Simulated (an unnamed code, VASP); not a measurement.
# One calculation of MgO, two programs

The input INCAR:

```
  PREC = Accurate
  ENCUT = 520
  EDIFF = 1E-8
  ISMEAR = -1
  SIGMA = 0.02
  LREAL = False
  LASPH = True
  NELM = 120
  ALGO = Normal
  ISIF = 2
  LWAVE = False
  LCHARG = False
  LEFG = True
  NBANDS = 11
  GGA_COMPAT = False
```

KPOINTS

```
regular mesh
0
Gamma
  13 13 13
```

Contents of POSCAR:

```
MgO
1.0
    0.0000000000      2.0185000000      2.0185000000
    2.0185000000      0.0000000000      2.0185000000
    2.0185000000      2.0185000000      0.0000000000
Mg O
1 1
Direct
    0.0000000000      0.0000000000      0.0000000000
    0.5000000000      0.5000000000      0.5000000000
```

Input for the unnamed code:

```yaml
crystal:
  lattice:
    - [0.0, 2.0185, 2.0185]
    - [2.0185, 0.0, 2.0185]
    - [2.0185, 2.0185, 0.0]
  atoms:
    - { symbol: Mg, position: [0.0, 0.0, 0.0] }
    - { symbol: O, position: [0.5, 0.5, 0.5] }
kpoints:
  mp_grid: { grid: [13, 13, 13] }
scf:
  occupations: { method: fermi_dirac, width: 0.02 }
hamiltonian:
  xc: lda
  pseudopotentials: { kind: paw, frozen_core: stored }
output:
  forces: true
  stress: true
  populations: true
  efg: { quadrupole_moments_barn: { Mg: 0.1994, O: -0.02558 } }
```

Alike in both runs: task electric field gradients; functional LDA; k mesh 13 × 13 × 13; occupations fermi-dirac, width 0.02 eV; no spin polarisation.

|  | VASP | unnamed code |
| --- | --- | --- |
| version | VASP 6.6.1 | unnamed code |
| potentials or method | VASP PAW LDA potentials, release 64 (Mg, O) | plane-wave PAW, scalar-relativistic |
| plane-wave cutoff (eV) | 520 | 420 |
| valence electrons in the cell | 8 | 16 |

```tsv
	VASP	unnamed code	unnamed code less VASP
gap on the k mesh at the Fermi level (eV)	6.00	6.00	+0.001
pressure (GPa)	16.9	18.7	+1.84
```

LDA's correlation is that of Perdew and Zunger in VASP and of Perdew and Wang (1992) in the unnamed code. VASP's potentials hold 8 valence electrons a cell and the unnamed code's 16, so a difference there can come from the potentials and not from the codes.

How long it took:

- unnamed code: 8.7 s of wall time on 1 thread of an Intel Xeon at 2.5 GHz (Skylake/Cascade Lake), started by `dft run input.yaml --threads 1 --pin off --max-ram 3072MiB --backend cpu --events-out ev --progress --plain --runs-dir out`.

Each run was timed once on a host shared with other jobs, which can slow it. A run may also have computed things that aren't shown. The unnamed code was a development build. These times show the scale of the cost.
